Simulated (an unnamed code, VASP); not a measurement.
# K2S in VASP and in the unnamed code

Contents of INCAR:

```
  ALGO = Normal
  EDIFF = 1E-6
  ENCUT = 500
  GGA = PE
  GGA_COMPAT = False
  ISIF = 2
  ISMEAR = -1
  LASPH = True
  LCHARG = True
  LELF = True
  LREAL = False
  LVHAR = True
  LWAVE = False
  NBANDS = 19
  NELM = 120
  PREC = Accurate
  SIGMA = 0.03
```

File KPOINTS:

```
k-points
0
Gamma
  10 10 10
```

Contents of POSCAR:

```
K2S
1.0
    0.0000000000      3.8045072023      3.8045072023
    3.8045072023      0.0000000000      3.8045072023
    3.8045072023      3.8045072023      0.0000000000
S K
1 2
Direct
    0.0000000000      0.0000000000      0.0000000000
    0.2500000000      0.2500000000      0.2500000000
    0.7500000000      0.7500000000      0.7500000000
```

Input for the unnamed code:

```yaml
crystal:
  lattice:
    - [0.0, 3.8045072023, 3.8045072023]
    - [3.8045072023, 0.0, 3.8045072023]
    - [3.8045072023, 3.8045072023, 0.0]
  atoms:
    - { symbol: S, position: [0.0, 0.0, 0.0] }
    - { symbol: K, position: [0.25, 0.25, 0.25] }
    - { symbol: K, position: [0.75, 0.75, 0.75] }
kpoints:
  mp_grid: { grid: [10, 10, 10] }
scf:
  occupations: { method: fermi_dirac, width: 0.03 }
hamiltonian:
  xc: pbe
  pseudopotentials: { kind: all_electron, lapw: { basis_error: 0.001 } }
output:
  forces: true
  stress: true
  eigenvalues: true
```

Change from the starting cell: volume scaled by 1.06.

Alike in both runs: task single point; functional PBE; k mesh 10 × 10 × 10; occupations fermi-dirac, width 0.03 eV; no spin polarisation.

|  | VASP | unnamed code |
| --- | --- | --- |
| version | VASP 6.6.1 | unnamed code |
| potentials or method | VASP PAW PBE potentials, release 64 (S, K_sv), cutoff 500 eV | all-electron LAPW, scalar-relativistic |

|  | VASP | unnamed code | unnamed code less VASP |
| --- | --- | --- | --- |
| gap on the k mesh at the Fermi level (eV) | 2.18 | 2.18 | 0.000 |
| pressure (GPa) | -0.9 | -0.9 | -0.02 |

The unnamed code ran all-electron here, and VASP with PAW potentials.

Cost of the runs:

|  | VASP | unnamed code |
| --- | --- | --- |
| wall time | not given | 27 s |
| run on | 1 core | 1 thread |
| processor | AMD EPYC 9R45 (Zen 5) | Intel Xeon at 2.5 GHz (Skylake/Cascade Lake) |
| launch command | `mpirun -np 1 vasp_std > vasp.out` | `dft run input.yaml --threads 1 --pin off --max-ram 4096MiB --backend cpu --events-out ev --progress --plain --runs-dir out` |

Each run was timed once on a shared host, so it is rough. A run may also have computed things that aren't shown. The unnamed code was a development build. These times show the scale of the cost.
